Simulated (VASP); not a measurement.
# N (P2_1) in VASP: a series of runs

The runs below take N through single point, with PBEsol.

Program: VASP 6.6.1. These are calculated values, not measurements. Logs are shortened: lines on timing, memory, paths and dates and some standing lists are left out, and cuts for length are marked.

### 1 The cell of the first run

The typed cell holds 4 atoms: a = 5.850 Å, b = 5.849 Å, c = 5.850 Å, α = 90.00°, β = 91.15°, γ = 90.00°.

### 2 Single point, PBEsol, collinear spin, ferromagnetic start (strain -0.0200 x Voigt [0, 0, 0, 0, 1, 0])

INCAR reads:

```
SYSTEM = N
  ALGO = Normal
  EDIFF = 1E-6
  ENCUT = 520
  GGA = PS
  ISIF = 2
  ISMEAR = 0
  ISPIN = 2
  LASPH = .TRUE.
  LCHARG = .TRUE.
  LELF = .TRUE.
  LORBIT = 11
  LREAL = .FALSE.
  LVHAR = .TRUE.
  LWAVE = .FALSE.
  MAGMOM = 3.24 3.24 3.24 3.24
  NBANDS = 22
  NELM = 150
  PREC = Accurate
  SIGMA = 0.05
```

KPOINTS reads:

```
k-points
0
G
  4 4 4
  0 0 0
```

POSCAR reads:

```
N
1.0
    5.8493571874      0.0000000000     -0.0584935719
    0.0000000000      5.8493571874      0.0000000000
   -0.0584935719      0.0000000000      5.8493571874
N
4
Direct
    0.0000638858      0.0000638858      0.0000638858
    0.4999361142      0.9999361142      0.5000638858
    0.5000638858      0.4999361142      0.9999361142
    0.9999361142      0.5000638858      0.4999361142
```

Potentials or basis: VASP PAW PBE potentials, release 64 (N).

Command:

```
cat potpaw_PBE.64/N/POTCAR > POTCAR
mpirun -np 1 vasp_std > vasp.out
```

OUTCAR:

```text
SYSTEM = N
   EDIFF = 1E-6
   ENCUT = 520
   GGA = PS
   ISIF = 2
   ISMEAR = 0
   ISPIN = 2
   LASPH = .TRUE.
   LORBIT = 11
   LREAL = .FALSE.
   NELM = 150
   PREC = Accurate

 ion  position               nearest neighbor table
   1  0.000  0.000  0.000-
   2  0.500  1.000  0.500-
   3  0.500  0.500  1.000-
   4  1.000  0.500  0.500-

  LATTYP: Found a base centered orthorhombic cell.
 ALAT       =     8.1895178629
 B/A-ratio  =     1.0202020202
 C/A-ratio  =     0.7142492739

  Lattice vectors:

 A1 = (  -0.0584935719,   0.0000000000,   5.8493571874)
 A2 = (   5.8493571874,   0.0000000000,  -0.0584935719)
 A3 = (   0.0000000000,   5.8493571874,   0.0000000000)

Analysis of symmetry for initial positions (statically):
=====================================================================
 Subroutine PRICEL returns:
 Original cell was already a primitive cell.

 Routine SETGRP: Setting up the symmetry group for a
 base centered orthorhombic supercell.

 Subroutine GETGRP returns: Found  2 space group operations
 (whereof  1 operations were pure point group operations)
 out of a pool of  8 trial point group operations.

The static configuration has the point symmetry C_1 .
 The point group associated with its full space group is C_2 .

Analysis of symmetry for dynamics (positions and initial velocities):
=====================================================================
 Subroutine PRICEL returns:
 Original cell was already a primitive cell.

 Routine SETGRP: Setting up the symmetry group for a
 base centered orthorhombic supercell.

 Subroutine GETGRP returns: Found  2 space group operations
 (whereof  1 operations were pure point group operations)
 out of a pool of  8 trial point group operations.

The dynamic configuration has the point symmetry C_1 .
 The point group associated with its full space group is C_2 .

Analysis of structural, dynamic, and magnetic symmetry:
=====================================================================
 Subroutine PRICEL returns:
 Original cell was already a primitive cell.

 Routine SETGRP: Setting up the symmetry group for a
 base centered orthorhombic supercell.

 Subroutine GETGRP returns: Found  2 space group operations
 (whereof  1 operations were pure point group operations)
 out of a pool of  8 trial point group operations.

The overall configuration has the point symmetry C_1 .
 The point group associated with its full space group is C_2 .

 Subroutine INISYM returns: Found  2 space group operations
 (whereof  1 operations are pure point group operations),
 and found     1 'primitive' translations

----------------------------------------------------------------------------------------

                                     Primitive cell

  volume of cell :     200.1156

  direct lattice vectors                    reciprocal lattice vectors
     5.849357187  0.000000000 -0.058493572     0.170976054  0.000000000  0.001709761
     0.000000000  5.849357187  0.000000000     0.000000000  0.170958956  0.000000000
    -0.058493572  0.000000000  5.849357187     0.001709761  0.000000000  0.170976054

  length of vectors
     5.849649648  5.849357187  5.849649648     0.170984603  0.170958956  0.170984603

  position of ions in fractional coordinates (direct lattice)
     0.000063886  0.000063886  0.000063886
     0.499936114  0.999936114  0.500063886
     0.500063886  0.499936114  0.999936114
     0.999936114  0.500063886  0.499936114

  ion indices of the primitive-cell ions
   primitive index   ion index
                 1           1
                 2           2
                 3           3
                 4           4

----------------------------------------------------------------------------------------

 KPOINTS: k-points

Automatic generation of k-mesh.
 Grid dimensions read from file:
 generate k-points for:    4    4    4

 Generating k-lattice:

  Cartesian coordinates                     Fractional coordinates (reciprocal lattice)
     0.042744013  0.000000000  0.000427440     0.250000000  0.000000000 -0.000000000
     0.000000000  0.042739739  0.000000000     0.000000000  0.250000000  0.000000000
     0.000427440  0.000000000  0.042744013    -0.000000000  0.000000000  0.250000000

  Length of vectors
     0.042746151  0.042739739  0.042746151

  Shift w.r.t. Gamma in fractional coordinates (k-lattice)
     0.000000000  0.000000000  0.000000000

 Subroutine IBZKPT returns following result:
 ===========================================

 Found     30 irreducible k-points:

 Following reciprocal coordinates:
            Coordinates               Weight
  0.000000  0.000000  0.000000      1.000000
  0.250000  0.000000 -0.000000      2.000000
 -0.000000  0.000000  0.250000      2.000000
  0.500000  0.000000 -0.000000      1.000000
 -0.000000  0.000000  0.500000      1.000000
  0.000000  0.250000  0.000000      2.000000
[... 16 lines left out ...]
 -0.250000  0.250000  0.250000      4.000000
  0.250000  0.500000  0.250000      2.000000
 [... further k-points ...]
   k-points           NKPTS =     30   k-points in BZ     NKDIM =     30   number of bands    NBANDS=     22
   number of dos      NEDOS =    301   number of ions     NIONS =      4
   total plane-waves  NPLWV = 110592
   dimension x,y,z NGX =    48 NGY =   48 NGZ =   48
   dimension x,y,z NGXF=    96 NGYF=   96 NGZF=   96
   ions per type =               4
   NGX,Y,Z   is equivalent  to a cutoff of  13.64, 13.64, 13.64 a.u.
   NGXF,Y,Z  is equivalent  to a cutoff of  27.28, 27.28, 27.28 a.u.
 SYSTEM =  N
   PREC   = accura    normal or accurate (medium, high low for compatibility)
   ISTART =      0    job   : 0-new  1-cont  2-samecut
   ICHARG =      2    charge: 1-file 2-atom 10-const
   ISPIN  =      2    spin polarized calculation?
   LNONCOLLINEAR =      F non collinear calculations
   LSORBIT =      F    spin-orbit coupling
   LASPH  =      T    aspherical Exc in radial PAW
   ENCUT  =  520.0 eV  38.22 Ry    6.18 a.u.  10.88 10.88 10.88*2*pi/ulx,y,z
   NELM   =    150;   NELMIN=  2; NELMDL= -5     # of ELM steps
   EDIFF  = 0.1E-05   stopping-criterion for ELM
   LREAL  =      F    real-space projection
   EDIFFG = 0.1E-04   stopping-criterion for IOM
   NSW    =      0    number of steps for IOM
   IBRION =     -1    ionic relax: 0-MD 1-quasi-New 2-CG
   NFREE  =      0    steps in history (QN), initial steepest desc. (CG)
   ISIF   =      2    stress and relaxation
   ISYM   =      2    0-nonsym 1-usesym 2-fastsym
   POTIM  = 0.5000    time-step for ionic-motion
   TEBEG  =    0.0;   TEEND  =   0.0 temperature during run
   PSTRESS=    0.0 pullay stress
   NELECT =      20.0000    total number of electrons
   NUPDOWN=      -1.0000    fix difference up-down
   EMIN   =  10.00;   EMAX   =-10.00  energy-range for DOS
   EFERMI =   0.00;   METHOD = LEGACY
   ISMEAR =     0;   SIGMA  =   0.05  broadening in eV -4-tet -1-fermi 0-gaus
   EFERMI_NEDOS =   21; number of points for ismear=-14 and -15
   IALGO  =     38    algorithm
   IMIX   =      4    mixing-type and parameters
     AMIX     =   0.40;   BMIX     =  1.00
     AMIX_MAG =   1.60;   BMIX_MAG =  1.00
  volume/ion in A,a.u.               =      50.03       337.61
  Fermi-wavevector in a.u.,A,eV,Ry     =   0.759727  1.435677  7.853090  0.577186
  Thomas-Fermi vector in A             =   1.858587
   LORBIT       =     11    0 simple, 1 ext, 2 COOP (PROOUT), +10 PAW based schemes
   GGA     = PS    functional components
   LHFCALC =     F    Hartree Fock is set to
   AEXX    =    0.0000 exact exchange contribution
   IVDW    =     0    specifies the selected vdW correction
   LEPSILON=     F    determine dielectric tensor
   LRPA    =     F    only Hartree local field effects (RPA)
 spin polarized calculation
 Gauss-broadening in eV      SIGMA  =   0.05
  energy-cutoff  :      520.00
  volume of cell :      200.12
 maximum number of plane-waves:      5428
 NGX is ok and might be reduce to    48

 number of electron      19.9999997 magnetization      11.9999921

 Free energy of the ion-electron system (eV)
  ---------------------------------------------------
  ext. energy  EPLUGINS =         0.00000000
  ---------------------------------------------------
  free energy    TOTEN  =       -12.75976156 eV

  energy without entropy =      -12.75976156  energy(sigma->0) =      -12.75976156

 E-fermi :  -6.1115     XC(G=0):  -4.3485

 val. band max:       -6.3585755897   @ k =   0.0000   0.0000   0.0000
 cond. band min:      -3.0294451824   @ k =   0.5000   0.5000   0.5000
 fundamental gap:      3.3291304073
 Fermi energy:        -6.1114672263

 spin component 1

 k-point     1 :       0.0000    0.0000    0.0000
  band No.  band energies     occupation
      1     -18.1481      1.00000
      2     -18.0328      1.00000
      3     -18.0325      1.00000
      4     -18.0325      1.00000
      5      -6.8551      1.00000
      6      -6.8551      1.00000
[... 14 lines left out ...]
     21       5.0303      0.00000
     22       5.0313      0.00000

 k-point     2 :       0.2500    0.0000   -0.0000
  band No.  band energies     occupation
      1     -18.1312      1.00000
      2     -18.0494      1.00000
      3     -18.0325      1.00000
      4     -18.0323      1.00000
      5      -6.8096      1.00000
      6      -6.8093      1.00000
[... 14 lines left out ...]
     21       5.1382      0.00000
     22       5.1419      0.00000

 k-point     3 :      -0.0000    0.0000    0.2500
  band No.  band energies     occupation
      1     -18.1312      1.00000
      2     -18.0494      1.00000
      3     -18.0325      1.00000
      4     -18.0323      1.00000
      5      -6.8096      1.00000
      6      -6.8093      1.00000
[... 14 lines left out ...]
     21       5.1382      0.00000
     22       5.1419      0.00000
[... 476 lines left out ...]
 k-point    23 :      -0.2500    0.2500    0.2500
  band No.  band energies     occupation
      1     -18.1059      1.00000
      2     -18.0480      1.00000
      3     -18.0450      1.00000
      4     -18.0450      1.00000
      5      -6.8113      1.00000
      6      -6.8113      1.00000
[... 14 lines left out ...]
     21       5.2542      0.00000
     22       5.3270      0.00000

 k-point    24 :       0.2500    0.5000    0.2500
  band No.  band energies     occupation
      1     -18.0740      1.00000
      2     -18.0740      1.00000
      3     -18.0477      1.00000
      4     -18.0477      1.00000
      5      -6.8207      1.00000
      6      -6.8207      1.00000
[... 14 lines left out ...]
     21       4.4808      0.00000
     22       4.4808      0.00000

 [... further k-points ...]

 spin component 2

 k-point     1 :       0.0000    0.0000    0.0000
  band No.  band energies     occupation
      1     -13.6390      1.00000
      2     -13.4305      1.00000
      3     -13.4301      1.00000
      4     -13.4301      1.00000
      5      -2.8845      0.00000
      6      -2.8845      0.00000
[... 14 lines left out ...]
     21       6.5831      0.00000
     22       6.5838      0.00000

 k-point     2 :       0.2500    0.0000   -0.0000
  band No.  band energies     occupation
      1     -13.6087      1.00000
      2     -13.4609      1.00000
      3     -13.4298      1.00000
      4     -13.4295      1.00000
      5      -2.7938      0.00000
      6      -2.7934      0.00000
[... 14 lines left out ...]
     21       6.6190      0.00000
     22       6.6211      0.00000

 k-point     3 :      -0.0000    0.0000    0.2500
  band No.  band energies     occupation
      1     -13.6087      1.00000
      2     -13.4609      1.00000
      3     -13.4298      1.00000
      4     -13.4295      1.00000
      5      -2.7938      0.00000
      6      -2.7934      0.00000
[... 14 lines left out ...]
     21       6.6190      0.00000
     22       6.6211      0.00000
[... 476 lines left out ...]
 k-point    23 :      -0.2500    0.2500    0.2500
  band No.  band energies     occupation
      1     -13.5626      1.00000
      2     -13.4575      1.00000
      3     -13.4527      1.00000
      4     -13.4526      1.00000
      5      -2.8171      0.00000
      6      -2.8170      0.00000
[... 14 lines left out ...]
     21       6.3348      0.00000
     22       6.3936      0.00000

 k-point    24 :       0.2500    0.5000    0.2500
  band No.  band energies     occupation
      1     -13.5052      1.00000
      2     -13.5052      1.00000
      3     -13.4566      1.00000
      4     -13.4566      1.00000
      5      -2.8455      0.00000
      6      -2.8455      0.00000
[... 14 lines left out ...]
     21       5.5973      0.00000
     22       5.5973      0.00000

 [... further k-points ...]
[... 5 lines left out ...]
  --------------------------------------------------------------------------------------
  -------------------------------------------------------------------------------------
  Total        0.0059244      0.0055609      0.0059243      0.0000000      0.0000000      0.0042574
  in kB        0.0474320      0.0445223      0.0474318      0.0000000      0.0000000      0.0340861
  external PRESSURE =       0.0464620 kB  Pullay stress =       0.0000000 kB

 VOLUME and BASIS-vectors are now :
 -----------------------------------------------------------------------------
  energy-cutoff  :      520.00
  volume of cell :      200.12
      direct lattice vectors                 reciprocal lattice vectors
     5.849357187  0.000000000 -0.058493572     0.170976054  0.000000000  0.001709761
     0.000000000  5.849357187  0.000000000     0.000000000  0.170958956  0.000000000
    -0.058493572  0.000000000  5.849357187     0.001709761  0.000000000  0.170976054

 POSITION                                       TOTAL-FORCE (eV/Angst)
 -----------------------------------------------------------------------------------
      0.00037      0.00037      0.00037        -0.000005     -0.000006     -0.000007
      2.89505      5.84898      2.89581         0.000009      0.000006     -0.000006
      2.86656      2.92430      5.81973        -0.000009      0.000006      0.000006
      5.81974      2.92505      2.86582         0.000005     -0.000006      0.000007
 -----------------------------------------------------------------------------------
    total drift:                                0.000000     -0.000001      0.000000

  FREE ENERGIE OF THE ION-ELECTRON SYSTEM (eV)
  ---------------------------------------------------
  free  energy   TOTEN  =       -12.7597615593 eV

  energy  without entropy=      -12.7597615593  energy(sigma->0) =      -12.75976156

 total charge

# of ion       s       p       d       tot
------------------------------------------
    1        1.360   1.907   0.000   3.268
    2        1.360   1.907   0.000   3.268
    3        1.360   1.907   0.000   3.268
    4        1.360   1.907   0.000   3.268
--------------------------------------------------
tot          5.441   7.630   0.000  13.071

 magnetization (x)

# of ion       s       p       d       tot
------------------------------------------
    1        0.035   1.907   0.000   1.943
    2        0.035   1.907   0.000   1.943
    3        0.035   1.907   0.000   1.943
    4        0.035   1.907   0.000   1.943
--------------------------------------------------
tot          0.141   7.630   0.000   7.771
```

Run time: 1.9 min. Hardware: 1 thread of Intel Xeon 6975P-C (Granite Rapids), shared host; peak memory 0.48 GiB.

What came out:

```yaml
Free_energy: -12.7598 eV
Pressure: 0.0 GPa
Band_gap_on_the_k_mesh: 3.33 eV
Net_moment: 12.00 μB per cell
Site_moments: N +1.94 μB
Valence_electrons_inside_the_program's_atomic_spheres: N 3.27
```

Levels at points of the mesh, in eV from the valence-band top:
Spin up:
| k point | band 13 | band 14 | band 15 | band 16 | band 17 | band 18 | band 19 | band 20 |
| --- | --- | --- | --- | --- | --- | --- | --- | --- |
| (0.00, 0.00, 0.00) | -0.16 | -0.02 | -0.01 | 0.00 | 7.00 | 10.65 | 10.66 | 10.66 |
| (0.50, 0.00, 0.00) | -0.09 | -0.09 | -0.09 | -0.09 | 8.26 | 8.26 | 11.21 | 11.21 |
| (0.00, 0.00, 0.50) | -0.09 | -0.09 | -0.09 | -0.09 | 8.26 | 8.26 | 11.21 | 11.21 |
| (0.00, 0.50, 0.00) | -0.10 | -0.10 | -0.08 | -0.08 | 8.26 | 8.26 | 11.22 | 11.22 |
| (0.50, 0.50, 0.00) | -0.07 | -0.07 | -0.07 | -0.07 | 9.34 | 9.34 | 9.34 | 9.34 |
| (0.00, 0.50, 0.50) | -0.07 | -0.07 | -0.07 | -0.07 | 9.34 | 9.34 | 9.34 | 9.34 |
| (0.50, 0.00, 0.50) | -0.07 | -0.07 | -0.06 | -0.06 | 9.30 | 9.30 | 9.38 | 9.38 |
| (0.50, 0.50, 0.50) | -0.06 | -0.06 | -0.06 | -0.06 | 10.19 | 10.19 | 10.23 | 10.23 |
Spin down:
```csv
k point,band 1,band 2,band 3,band 4,band 5,band 6,band 7,band 8,band 9
"(0.00, 0.00, 0.00)",-7.28,-7.07,-7.07,-7.07,3.47,3.47,3.47,4.12,4.15
"(0.50, 0.00, 0.00)",-7.18,-7.18,-7.07,-7.07,3.79,3.79,3.79,3.79,3.84
"(0.00, 0.00, 0.50)",-7.18,-7.18,-7.07,-7.07,3.79,3.79,3.79,3.79,3.84
"(0.00, 0.50, 0.00)",-7.18,-7.18,-7.07,-7.07,3.78,3.78,3.81,3.81,3.84
"(0.50, 0.50, 0.00)",-7.12,-7.12,-7.12,-7.12,3.62,3.62,3.62,3.62,4.04
"(0.00, 0.50, 0.50)",-7.12,-7.12,-7.12,-7.12,3.62,3.62,3.62,3.62,4.04
"(0.50, 0.00, 0.50)",-7.13,-7.13,-7.12,-7.12,3.61,3.61,3.63,3.63,4.04
"(0.50, 0.50, 0.50)",-7.13,-7.13,-7.12,-7.12,3.33,3.33,3.33,3.33,4.36
```

Caveat: the cell differs from its parent crystal (strain -0.0200 x Voigt [0, 0, 0, 0, 1, 0]); the nearest neighbours stand farther apart than a usual bond; the PAW data sets were made with another functional, which shifts forces and pressure a little; this functional lacks dispersion, which binds layers or chains, so the pressure and a relaxed spacing across them are unreliable. A k mesh can miss the band edges.

[end of part 1 of 2]
